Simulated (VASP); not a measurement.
Gd:

```xyz
2
Lattice="3.6360 0.0000 0.0000 -1.8180 3.1489 0.0000 0.0000 0.0000 5.7826" Properties=species:S:1:pos:R:3 pbc="T T T"
Gd    0.0000    2.0992    1.4457
Gd    1.8180    1.0496    4.3369
```

- Program: VASP 6.6.1
- Task: relaxation of cell and atoms
- Functional: LDA
- Potentials or basis: VASP PAW PBE potentials, release 64 (Gd)
- Cutoff: 600 eV
- k mesh: 10 × 10 × 6
- Occupations: fermi-dirac, width 0.05 eV
- Spin: collinear spin, antiferromagnetic start
- Starting moments: [7.0, -7.0] μB

At the start: pressure -4.3 GPa; volume 33.10 Å³/atom.

Task: How do energy, volume and symmetry change on relaxing?

Result: Over 10 steps the energy falls by 61.4 meV/atom and the volume is 29.00 Å³/atom (-12.4 %); space group P6_3/mmc (No. 194, to 0.1 Å) before and after; moment 0.00 μB per cell.

The path:
| step | energy change (eV) | largest force (eV/Å) | pressure (GPa) | volume (Å³) |
| --- | --- | --- | --- | --- |
| 1 | 0.0000 | 0.0000 | -4.26 | 66.21 |
| 2 | -0.1225 | 0.0000 | 0.01 | 58.13 |
| 3 | -0.1225 | 0.0000 | -0.08 | 58.13 |
| 4 | -0.1227 | 0.0000 | -0.12 | 58.12 |
| 5 | -0.1227 | 0.0000 | -0.12 | 58.12 |
| 6 | -0.1228 | 0.0000 | 0.13 | 57.91 |
| 7 | -0.1228 | 0.0000 | 0.32 | 57.97 |
| 8 | -0.1227 | 0.0000 | -0.16 | 58.08 |
| 9 | -0.1227 | 0.0000 | -0.42 | 58.02 |
| 10 | -0.1228 | 0.0000 | -0.02 | 57.99 |

Final structure:
```
CELL_PARAMETERS angstrom
3.48751 0.00000 0.00000
-1.74376 3.02027 0.00000
0.00000 0.00000 5.50549
ATOMIC_POSITIONS crystal
Gd 0.33333 0.66667 0.25000
Gd 0.66667 0.33333 0.75000
```

Caveat: the antiferromagnetic order is the one typed at the start, and another may lie lower; the PAW data sets were made with another functional, which shifts forces and pressure a little; semilocal functionals describe open f shells poorly, which spoils levels, moments and volumes.

Run time: the LDA cell relaxation behind this (2 atoms in its input) took 55 min on one MPI rank of virtual AMD Turin. The command was `mpirun -np 1 vasp_std > vasp.out`. The host was shared with other jobs, which can slow a run.
